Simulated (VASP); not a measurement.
# Fe2O3: single point with PBE

Fe2O3:

```
Fe O
1.0
     4.52542    0.00000    0.00000
     0.00000    4.52542    0.00000
     0.00000    0.00000    4.52542
Fe O
4 6
Direct
  0.25000 0.25000 0.25000
  0.75000 0.75000 0.25000
  0.75000 0.25000 0.75000
  0.25000 0.75000 0.75000
  0.50000 0.00000 0.00000
  0.00000 0.50000 0.00000
  0.00000 0.00000 0.50000
  0.50000 0.50000 0.00000
  0.50000 0.00000 0.50000
  0.00000 0.50000 0.50000
```

```
Program             : VASP 6.6.1
Task                : single point
Functional          : PBE
Potentials or basis : VASP PAW PBE potentials, release 64 (Fe, O)
Cutoff              : 520 eV
k mesh              : 12 × 12 × 12
Occupations         : fermi-dirac, width 0.0612256 eV
Spin                : no spin polarisation
```

```yaml
Pressure: -3.2 GPa
Band_gap_on_the_k_mesh: zero (bands 34 and 35 overlap by 0.34 eV)
```

Levels at points of the mesh, in eV from the Fermi level:
```tsv
k point	band 31	band 32	band 33	band 34	band 35	band 36	band 37	band 38
(0.00, 0.00, 0.00)	-0.44	-0.44	-0.44	0.33	0.33	0.33	0.55	0.55
(0.50, 0.00, 0.00)	-0.34	-0.34	0.03	0.03	0.16	0.16	1.06	1.06
(0.50, 0.50, 0.00)	-0.32	-0.32	-0.03	-0.03	0.08	0.08	1.39	1.39
(0.50, 0.50, 0.50)	-0.60	-0.60	-0.60	0.05	0.05	0.05	0.76	0.76
```

Wall time 3.1 min on 1 thread of Intel(R) Xeon(R) 6975P-C (Granite Rapids), with other jobs on the host, peak memory 0.37 GiB.

Caveat: the cell stands under tension; the run has no spin polarisation; semilocal functionals often make such compounds metallic where correlation or magnetic order opens a gap, which also shifts bond lengths. Spin polarisation is off, so any magnetic state and its effect on volume and gap are missing.
